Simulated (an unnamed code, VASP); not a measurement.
One calculation of Zn, two programs

File INCAR:

```
PREC = Accurate ; ENCUT = 520
EDIFF = 1E-6 ; ISMEAR = -1
SIGMA = 0.1 ; LREAL = False
LASPH = True ; NELM = 100
ALGO = Normal ; ISIF = 2
LWAVE = False ; LCHARG = False
GGA = CA ; NBANDS = 12
```

KPOINTS

```
regular mesh
0
Gamma
  16 16 16
```

POSCAR

```
Zn
1.0
   -1.4860006247      1.4860006247      1.4860006247
    1.4860006247     -1.4860006247      1.4860006247
    1.4860006247      1.4860006247     -1.4860006247
Zn
1
Direct
    0.0000000000      0.0000000000      0.0000000000
```

Input for the unnamed code:

```yaml
crystal:
  lattice:
    - [-1.4860006247, 1.4860006247, 1.4860006247]
    - [1.4860006247, -1.4860006247, 1.4860006247]
    - [1.4860006247, 1.4860006247, -1.4860006247]
  atoms:
    - { symbol: Zn, position: [0.0, 0.0, 0.0] }
hamiltonian:
  xc: lda
  pseudopotentials:
    kind: paw
    paw:
      Zn: "pseudopotentials/Zn.paw"
basis:
  ecutwfc: 420
  fft_grid_basis: typed
kpoints:
  mp_grid: { grid: [16, 16, 16], shift: [0, 0, 0] }
magnetization:
  spin_polarized: false
scf:
  occupations: { method: fermi_dirac, width: 0.1 }
  lower_state_search: "off"
output:
  stress: true
```

Alike in both runs: task single point; functional LDA; k mesh 16 × 16 × 16; occupations fermi-dirac, width 0.1 eV; no spin polarisation.

```csv
,VASP,unnamed code
version,VASP 6.6.1,unnamed code
potentials or method,"VASP PAW LDA potentials, release 64 (Zn), cutoff 520 eV","plane waves (420 eV) with PAW, scalar-relativistic"
valence electrons in the cell,12,12
```

```csv
,VASP,unnamed code,unnamed code less VASP
pressure (GPa),5.3,4.6,-0.76
```

LDA's correlation is that of Perdew and Zunger in VASP and of Perdew and Wang (1992) in the unnamed code.
